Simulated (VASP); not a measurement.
# TiO2 (Fd-3m) in VASP: notebook, part 2 of 2

VASP 6.6.1. Earlier steps stand in the parts before.

## Step 3: Relaxation of cell and atoms, PBE+D3(BJ)+U (atoms taken out)

Input file INCAR:

```
SYSTEM = TiO2
PREC = Accurate
ENCUT = 600
EDIFF = 1E-6
ISMEAR = 0
SIGMA = 0.1
LREAL = .False.
LASPH = .True.
NELM = 150
ALGO = Normal
ISIF = 3
LWAVE = .False.
LCHARG = .False.
LMAXMIX = 4
LDAU = .True.
LDAUTYPE = 2
LDAUL = 2 -1
LDAUU = 4 0
LDAUJ = 0 0
LDAUPRINT = 1
GGA = PE
IVDW = 12
IBRION = 2
NSW = 90
EDIFFG = -0.0325
```

Input file KPOINTS:

```
Automatic mesh
0
Gamma
  4 4 4
  0 0 0
```

Input file POSCAR:

```
TiO2
1.0
    0.0000000000      4.2213900558      4.2213900558
    4.2213900558      0.0000000000      4.2213900558
    4.2213900558      4.2213900558      0.0000000000
Ti O
4 8
Direct
    0.6250000000      0.6250000000      0.6250000000
    0.1250000000      0.6250000000      0.6250000000
    0.6250000000      0.6250000000      0.1250000000
    0.6250000000      0.1250000000      0.6250000000
    0.3871104227      0.3871104227      0.3871104227
    0.4113312681      0.8628895773      0.8628895773
    0.3871104227      0.3871104227      0.8386687319
    0.8628895773      0.4113312681      0.8628895773
    0.8386687319      0.3871104227      0.3871104227
    0.8628895773      0.8628895773      0.8628895773
    0.3871104227      0.8386687319      0.3871104227
    0.8628895773      0.8628895773      0.4113312681
```

Potentials or basis: VASP PAW PBE potentials, release 64 (Ti_sv, O).

On the command line:

```
> cat potpaw_PBE.64/Ti_sv/POTCAR potpaw_PBE.64/O/POTCAR > POTCAR
> mpirun -np 1 vasp_std > vasp.out
```

OUTCAR:

```text
SYSTEM = TiO2
   PREC = Accurate
   ENCUT = 600
   EDIFF = 1E-6
   ISMEAR = 0
   LREAL = .False.
   LASPH = .True.
   NELM = 150
   ISIF = 3
   GGA = PE
   IVDW = 12
   IBRION = 2
   NSW = 90
   EDIFFG = -0.0325
 IVDW          = 12

 ion  position               nearest neighbor table
   1  0.625  0.625  0.625-   6 2.01   7 2.01   8 2.01   9 2.01  11 2.01  12 2.01
   2  0.125  0.625  0.625-   8 2.01  11 2.01   7 2.01  12 2.01   5 2.01  10 2.01
   3  0.625  0.625  0.125-   6 2.01   8 2.01   9 2.01  11 2.01  10 2.01   5 2.01
   4  0.625  0.125  0.625-   6 2.01   9 2.01   7 2.01  12 2.01  10 2.01   5 2.01
   5  0.387  0.387  0.387-   3 2.01   2 2.01   4 2.01
   6  0.411  0.863  0.863-   4 2.01   3 2.01   1 2.01
   7  0.387  0.387  0.839-   2 2.01   4 2.01   1 2.01
   8  0.863  0.411  0.863-   2 2.01   3 2.01   1 2.01
   9  0.839  0.387  0.387-   4 2.01   3 2.01   1 2.01
  10  0.863  0.863  0.863-   3 2.01   2 2.01   4 2.01
  11  0.387  0.839  0.387-   2 2.01   3 2.01   1 2.01
  12  0.863  0.863  0.411-   2 2.01   4 2.01   1 2.01

  LATTYP: Found a face centered cubic cell.
 ALAT       =     8.4427801116

  Lattice vectors:

 A1 = (   0.0000000000,   4.2213900558,   4.2213900558)
 A2 = (   4.2213900558,   0.0000000000,   4.2213900558)
 A3 = (   4.2213900558,   4.2213900558,   0.0000000000)

Analysis of symmetry for initial positions (statically):
=====================================================================
 Subroutine PRICEL returns:
 Original cell was already a primitive cell.

 Routine SETGRP: Setting up the symmetry group for a
 face centered cubic supercell.

 Subroutine GETGRP returns: Found 48 space group operations
 (whereof 24 operations were pure point group operations)
 out of a pool of 48 trial point group operations.

The static configuration has the point symmetry T_d .
 The point group associated with its full space group is O_h .

Analysis of symmetry for dynamics (positions and initial velocities):
=====================================================================
 Subroutine PRICEL returns:
 Original cell was already a primitive cell.

 Routine SETGRP: Setting up the symmetry group for a
 face centered cubic supercell.

 Subroutine GETGRP returns: Found 48 space group operations
 (whereof 24 operations were pure point group operations)
 out of a pool of 48 trial point group operations.

The dynamic configuration has the point symmetry T_d .
 The point group associated with its full space group is O_h .

 Subroutine INISYM returns: Found 48 space group operations
 (whereof 24 operations are pure point group operations),
 and found     1 'primitive' translations

----------------------------------------------------------------------------------------

                                     Primitive cell

  volume of cell :     150.4515

  direct lattice vectors                    reciprocal lattice vectors
     0.000000000  4.221390056  4.221390056    -0.118444397  0.118444397  0.118444397
     4.221390056  0.000000000  4.221390056     0.118444397 -0.118444397  0.118444397
     4.221390056  4.221390056  0.000000000     0.118444397  0.118444397 -0.118444397

  length of vectors
     5.969947069  5.969947069  5.969947069     0.205151714  0.205151714  0.205151714

  position of ions in fractional coordinates (direct lattice)
     0.625000000  0.625000000  0.625000000
     0.125000000  0.625000000  0.625000000
     0.625000000  0.625000000  0.125000000
     0.625000000  0.125000000  0.625000000
     0.387110423  0.387110423  0.387110423
     0.411331268  0.862889577  0.862889577
     0.387110423  0.387110423  0.838668732
     0.862889577  0.411331268  0.862889577
     0.838668732  0.387110423  0.387110423
     0.862889577  0.862889577  0.862889577
     0.387110423  0.838668732  0.387110423
     0.862889577  0.862889577  0.411331268

  ion indices of the primitive-cell ions
   primitive index   ion index
                 1           1
                 2           2
                 3           3
                 4           4
                 5           5
                 6           6
                 7           7
                 8           8
                 9           9
                10          10
                11          11
                12          12

----------------------------------------------------------------------------------------

 KPOINTS: Automatic mesh

Automatic generation of k-mesh.
 Grid dimensions read from file:
 generate k-points for:    4    4    4

 Generating k-lattice:

  Cartesian coordinates                     Fractional coordinates (reciprocal lattice)
    -0.029611099  0.029611099  0.029611099     0.250000000  0.000000000  0.000000000
     0.029611099 -0.029611099  0.029611099     0.000000000  0.250000000  0.000000000
     0.029611099  0.029611099 -0.029611099     0.000000000  0.000000000  0.250000000

  Length of vectors
     0.051287928  0.051287928  0.051287928

  Shift w.r.t. Gamma in fractional coordinates (k-lattice)
     0.000000000  0.000000000  0.000000000

 Subroutine IBZKPT returns following result:
 ===========================================

 Found      8 irreducible k-points:

 Following reciprocal coordinates:
            Coordinates               Weight
  0.000000  0.000000  0.000000      1.000000
  0.250000  0.000000  0.000000      8.000000
  0.500000  0.000000  0.000000      4.000000
  0.250000  0.250000  0.000000      6.000000
  0.500000  0.250000  0.000000     24.000000
 -0.250000  0.250000  0.000000     12.000000
  0.500000  0.500000  0.000000      3.000000
 -0.250000  0.500000  0.250000      6.000000
   k-points           NKPTS =      8   k-points in BZ     NKDIM =      8   number of bands    NBANDS=     57
   number of dos      NEDOS =    301   number of ions     NIONS =     12
   total plane-waves  NPLWV = 110592
   dimension x,y,z NGX =    48 NGY =   48 NGZ =   48
   dimension x,y,z NGXF=    96 NGYF=   96 NGZF=   96
   ions per type =               4   8
   NGX,Y,Z   is equivalent  to a cutoff of  13.37, 13.37, 13.37 a.u.
   NGXF,Y,Z  is equivalent  to a cutoff of  26.73, 26.73, 26.73 a.u.
 SYSTEM =  TiO2
   PREC   = accura    normal or accurate (medium, high low for compatibility)
   ISTART =      0    job   : 0-new  1-cont  2-samecut
   ICHARG =      2    charge: 1-file 2-atom 10-const
   ISPIN  =      1    spin polarized calculation?
   LNONCOLLINEAR =      F non collinear calculations
   LSORBIT =      F    spin-orbit coupling
   LASPH  =      T    aspherical Exc in radial PAW
   ENCUT  =  600.0 eV  44.10 Ry    6.64 a.u.  11.92 11.92 11.92*2*pi/ulx,y,z
   NELM   =    150;   NELMIN=  2; NELMDL= -5     # of ELM steps
   EDIFF  = 0.1E-05   stopping-criterion for ELM
   LREAL  =      F    real-space projection
   EDIFFG = -.3E-01   stopping-criterion for IOM
   NSW    =     90    number of steps for IOM
   IBRION =      2    ionic relax: 0-MD 1-quasi-New 2-CG
   NFREE  =      1    steps in history (QN), initial steepest desc. (CG)
   ISIF   =      3    stress and relaxation
   ISYM   =      2    0-nonsym 1-usesym 2-fastsym
   POTIM  = 0.5000    time-step for ionic-motion
   TEBEG  =    0.0;   TEEND  =   0.0 temperature during run
   PSTRESS=    0.0 pullay stress
   NELECT =      96.0000    total number of electrons
   NUPDOWN=      -1.0000    fix difference up-down
   EMIN   =  10.00;   EMAX   =-10.00  energy-range for DOS
   EFERMI =   0.00;   METHOD = LEGACY
   ISMEAR =     0;   SIGMA  =   0.10  broadening in eV -4-tet -1-fermi 0-gaus
   EFERMI_NEDOS =   21; number of points for ismear=-14 and -15
   IALGO  =     38    algorithm
   IMIX   =      4    mixing-type and parameters
     AMIX     =   0.40;   BMIX     =  1.00
     AMIX_MAG =   1.60;   BMIX_MAG =  1.00
  volume/ion in A,a.u.               =      12.54        84.61
  Fermi-wavevector in a.u.,A,eV,Ry     =   1.409396  2.663373 27.026580  1.986398
  Thomas-Fermi vector in A             =   2.531456
   LORBIT       =      0    0 simple, 1 ext, 2 COOP (PROOUT), +10 PAW based schemes
 LDA+U is selected, type is set to LDAUTYPE =  2
   angular momentum for each species LDAUL =     2   -1
   U (eV)           for each species LDAUU =   4.0  0.0
   J (eV)           for each species LDAUJ =   0.0  0.0
   GGA     = PE    functional components
   LHFCALC =     F    Hartree Fock is set to
   AEXX    =    0.0000 exact exchange contribution
   IVDW    =    12    specifies the selected vdW correction
   LEPSILON=     F    determine dielectric tensor
   LRPA    =     F    only Hartree local field effects (RPA)
 conjugate gradient relaxation of ions
 non-spin polarized calculation
 Gauss-broadening in eV      SIGMA  =   0.10
  energy-cutoff  :      600.00
  volume of cell :      150.45
 maximum number of plane-waves:      5044
   NGX = 23   NGY = 23   NGZ = 23

--------------------------------------- Ionic step        1  -------------------------------------------

 number of electron      96.0000001 magnetization

 Free energy of the ion-electron system (eV)
  ---------------------------------------------------
  ext. energy  EPLUGINS =         0.00000000
  ---------------------------------------------------
  free energy    TOTEN  =       -94.73997491 eV

  energy without entropy =      -94.73997491  energy(sigma->0) =      -94.73997491

------------------------ aborting loop because EDIFF is reached ----------------------------------------

 Edisp (eV)   -2.37805

 E8    (eV) :    -0.9256
[... 323 lines left out ...]
--------------------------------------- Ionic step        5  -------------------------------------------

 number of electron      95.9999990 magnetization

 Free energy of the ion-electron system (eV)
  ---------------------------------------------------
  ext. energy  EPLUGINS =         0.00000000
  ---------------------------------------------------
  free energy    TOTEN  =       -94.91518050 eV

  energy without entropy =      -94.91518050  energy(sigma->0) =      -94.91518050

 E-fermi :   2.7110     XC(G=0): -10.0759

 val. band max:        2.1827424614   @ k =   0.2500   0.0000   0.0000
 cond. band min:       4.5077723228   @ k =   0.0000   0.0000   0.0000
 fundamental gap:      2.3250298613
 Fermi energy:         2.7109528944

 k-point     1 :       0.0000    0.0000    0.0000
  band No.  band energies     occupation
      1     -55.2234      2.00000
      2     -55.1585      2.00000
      3     -55.1585      2.00000
      4     -55.1585      2.00000
      5     -31.7796      2.00000
      6     -31.5487      2.00000
[... 512 lines left out ...]
  FREE ENERGIE OF THE ION-ELECTRON SYSTEM (eV)
  ---------------------------------------------------
  free  energy   TOTEN  =       -97.2694560023 eV

  energy  without entropy=      -97.2694560023  energy(sigma->0) =      -97.26945600

 reached required accuracy - stopping structural energy minimisation
```

It took 9.8 min on 1 thread of Oxide Virtual Turin-like, shared host; peak memory 0.35 GiB.

Results:

```
Free energy                           : -97.2695 eV
Relaxed volume                        : 12.64 Å³/atom
Relaxed cell                          : a = 5.986 Å, b = 5.986 Å, c = 5.986 Å, α = 60.00°, β = 60.00°, γ = 60.00°
Space group after relaxing (to 0.1 Å) : Fd-3m (No. 227)
Energy gained by relaxing             : 12.6 meV/atom
Ionic steps                           : 5
Pressure after relaxing               : 0.0 GPa
Largest force after relaxing          : 0.012 eV/Å
Band gap on the k mesh                : 2.33 eV (least direct gap 2.33 eV)
Dispersion energy per atom            : -0.196 eV
```

Forces on the atoms (eV/Å):
```
Ti   0.000  0.000  0.000
Ti   0.000  0.000  0.000
Ti   0.000  0.000  0.000
Ti   0.000  0.000  0.000
O    0.007  0.007  0.007
O   -0.007  0.007  0.007
O   -0.007 -0.007  0.007
O    0.007 -0.007  0.007
O    0.007 -0.007 -0.007
O   -0.007 -0.007 -0.007
O   -0.007  0.007 -0.007
O    0.007  0.007 -0.007
```

Step by step:
```
step  energy change (eV)  largest force (eV/Å)  pressure (GPa)  volume (Å³)
   1              0.0000                0.8757           -3.87       150.45
   2              0.0702                0.6872           10.04       143.95
   3             -0.1018                0.2296            1.75       147.55
   4             -0.1376                0.1245            0.91       149.55
   5             -0.1514                0.0125            0.04       151.65
```

Final structure:
```yaml
crystal:
  lattice:
    - [0.00000, 4.23255, 4.23255]
    - [4.23255, 0.00000, 4.23255]
    - [4.23255, 4.23255, 0.00000]
  atoms:
    - { symbol: Ti, position: [0.62500, 0.62500, 0.62500] }
    - { symbol: Ti, position: [0.12500, 0.62500, 0.62500] }
    - { symbol: Ti, position: [0.62500, 0.62500, 0.12500] }
    - { symbol: Ti, position: [0.62500, 0.12500, 0.62500] }
    - { symbol: O, position: [0.39026, 0.39026, 0.39026] }
    - { symbol: O, position: [0.42079, 0.85974, 0.85974] }
    - { symbol: O, position: [0.39026, 0.39026, 0.82921] }
    - { symbol: O, position: [0.85974, 0.42079, 0.85974] }
    - { symbol: O, position: [0.82921, 0.39026, 0.39026] }
    - { symbol: O, position: [0.85974, 0.85974, 0.85974] }
    - { symbol: O, position: [0.39026, 0.82921, 0.39026] }
    - { symbol: O, position: [0.85974, 0.85974, 0.42079] }
```

Levels at points of the mesh, in eV from the valence-band top:
```tsv
k point	band 46	band 47	band 48	band 49	band 50	band 51
(0.00, 0.00, 0.00)	-0.01	-0.01	-0.01	2.33	2.33	3.77
(0.50, 0.00, 0.00)	-0.59	-0.01	-0.01	3.01	3.01	3.98
(0.50, 0.50, 0.00)	-0.62	-0.24	-0.24	3.40	3.40	3.75
```

Eigenvalues of the final occupation matrices:
```csv
site,spin,trace,eigenvalues
site 1 d,1,0.81,0.09 0.09 0.11 0.27 0.27
site 1 d,2,0.81,0.09 0.09 0.11 0.27 0.27
site 2 d,1,0.81,0.09 0.09 0.11 0.27 0.27
site 2 d,2,0.81,0.09 0.09 0.11 0.27 0.27
site 3 d,1,0.81,0.09 0.09 0.11 0.27 0.27
site 3 d,2,0.81,0.09 0.09 0.11 0.27 0.27
site 4 d,1,0.81,0.09 0.09 0.11 0.27 0.27
site 4 d,2,0.81,0.09 0.09 0.11 0.27 0.27
```

Caveat: the cell differs from its parent crystal (atoms taken out).
